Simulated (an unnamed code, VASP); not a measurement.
One calculation of La2AsN, two programs

File INCAR:

```
  ALGO = Normal
  EDIFF = 1E-6
  ENCUT = 600
  GGA = PE
  GGA_COMPAT = False
  ISIF = 2
  ISMEAR = -1
  LASPH = True
  LCHARG = False
  LMAXMIX = 6
  LREAL = False
  LWAVE = False
  NBANDS = 24
  NELM = 200
  PREC = Accurate
  SIGMA = 0.02
```

Contents of KPOINTS:

```
k-points
0
Gamma
  6 6 4
```

Contents of POSCAR:

```
La2AsN
1.0
    4.1169718887      0.0000000000      0.0000000000
    0.0000000000      4.1169718887      0.0000000000
    0.0000000000      0.0000000000      5.8394291594
N La As
1 2 1
Direct
    0.0000000000      0.0000000000      0.0000000000
    0.0000000000      0.0000000000      0.5000000000
    0.5000000000      0.5000000000      0.0000000000
    0.5000000000      0.5000000000      0.5000000000
```

Input for the unnamed code:

```yaml
crystal:
  lattice:
    - [4.1169718887, 0.0, 0.0]
    - [0.0, 4.1169718887, 0.0]
    - [0.0, 0.0, 5.8394291594]
  atoms:
    - { symbol: "N", position: [0.0, 0.0, 0.0] }
    - { symbol: La, position: [0.0, 0.0, 0.5] }
    - { symbol: As, position: [0.5, 0.5, 0.5] }
    - { symbol: La, position: [0.5, 0.5, 0.0] }
kpoints:
  mp_grid: { grid: [6, 6, 4] }
  band_path:
    path:
      - [0.0, 0.0, 0.0]
      - [0.0, 0.5, 0.0]
      - [0.5, 0.5, 0.0]
      - [0.0, 0.0, 0.5]
      - [0.0, 0.5, 0.5]
      - [0.5, 0.5, 0.5]
      - [0.0, 0.0, 0.2]
    npoints: 1
hamiltonian:
  xc: pbe
scf:
  occupations: { method: fermi_dirac, width: 0.02 }
  n_extra_bands: 5
output:
  forces: true
  stress: true
  eigenvalues: true
```

Alike in both runs: task single point; functional PBE; k mesh 6 × 6 × 4; occupations fermi-dirac, width 0.02 eV; no spin polarisation.

|  | VASP | unnamed code |
| --- | --- | --- |
| version | VASP 6.6.1 | unnamed code |
| potentials or method | VASP PAW PBE potentials, release 64 (N, La, As) | plane waves, PAW |
| plane-wave cutoff (eV) | 600 | 420 |
| valence electrons in the cell | 32 | 42 |

|  | VASP | unnamed code | unnamed code less VASP |
| --- | --- | --- | --- |
| pressure (GPa) | -0.1 | 0.0 | +0.11 |

The functional is the same, so the differences come from potentials, cutoffs and numerics. VASP's potentials hold 32 valence electrons a cell and the unnamed code's 42, so a difference there can come from the potentials and not from the codes.

Neither program's run includes spin-orbit coupling.

Cost of the runs:

|  | unnamed code | VASP |
| --- | --- | --- |
| wall time | 3.1 s | not given |
| run on | 2 threads | 1 core |
| processor | Arm Neoverse V2 | Intel Xeon 6975P-C (Granite Rapids) |
| launch command | `dft run input.yaml --threads 2 --pin off --max-ram 2764MiB --backend cpu --events-out ev --progress --plain --runs-dir out` | `mpirun -np 1 vasp_std > vasp.out` |

Each run was timed once on a host shared with other jobs, which can slow it. A run may also have computed things that aren't shown. The unnamed code was a development build. These times show the scale of the cost.
